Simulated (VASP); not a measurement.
Write the native input for VASP 6.6.1 that does the following.

```
Task                   : single point
Functional             : PBE
Potentials or basis    : VASP PAW PBE potentials, release 64 (Ba_sv, Ti_sv, O)
Cutoff                 : 600 eV
k mesh                 : 4 × 4 × 4
Occupations            : gaussian, width 0.01 eV
Spin                   : no spin polarisation
Dipole correction      : no
Further INCAR settings : ALGO = Normal; EDIFF = 1e-06; NBANDS = 96
```

The structure of BaTiO3 lies in POSCAR:

```
BaTiO3
1.0
   -3.9712640078      3.9712640078      4.0759511004
    3.9712640078     -3.9712640078      4.0759511004
    3.9712640078      3.9712640078     -4.0759511004
Ba Ti O
4 4 12
Direct
    0.9985732135      0.9985732135      1.0000000000
    0.4985732135      0.4985732135      1.0000000000
    0.4985732135      0.9985732135      0.5000000000
    0.9985732135      0.4985732135      0.5000000000
    0.4903616829      0.4903616829      0.5000000000
    0.9903616829      0.9903616829      0.5000000000
    0.9903616829      0.4903616829      0.0000000000
    0.4903616829      0.9903616829      0.0000000000
    0.2648988073      0.2648988073      0.5000000000
    0.2588331482      0.5088331482      0.2500000000
    0.5088331482      0.2588331482      0.2500000000
    0.7648988073      0.7648988073      0.5000000000
    0.7588331482      0.0088331482      0.2500000000
    0.0088331482      0.7588331482      0.2500000000
    0.7648988073      0.2648988073      0.0000000000
    0.7588331482      0.5088331482      0.7500000000
    0.0088331482      0.2588331482      0.7500000000
    0.2648988073      0.7648988073      0.0000000000
    0.2588331482      0.0088331482      0.7500000000
    0.5088331482      0.7588331482      0.7500000000
```

These files were run (other wordings do the same):

INCAR

```
PREC = Accurate
ENCUT = 600
EDIFF = 1E-6
ISMEAR = 0
SIGMA = 0.01
LREAL = False
LASPH = True
NELM = 120
ALGO = Normal
ISIF = 2
LWAVE = False
LCHARG = True
GGA = PE
LELF = True
LVHAR = True
NBANDS = 96
GGA_COMPAT = False
```

KPOINTS

```
Automatic mesh
0
Gamma
  4 4 4
```

Potentials or basis: VASP PAW PBE potentials, release 64 (Ba_sv, Ti_sv, O).

Run with:

```bash
$ cat potpaw_PBE.64/Ba_sv/POTCAR potpaw_PBE.64/Ti_sv/POTCAR potpaw_PBE.64/O/POTCAR > POTCAR
$ mpirun -np 1 vasp_std > vasp.out
```

Results of the run:

```
Pressure               : 5.6 GPa
Largest force          : 0.060 eV/Å
Band gap on the k mesh : 1.81 eV
```

Caveat: the cell stands under pressure; spin-orbit coupling is left out, which moves the levels of the heavy elements.

Run time: 10 min on 1 thread of Oxide Virtual Turin-like Processor, with other jobs on the host, peak memory 0.58 GiB.
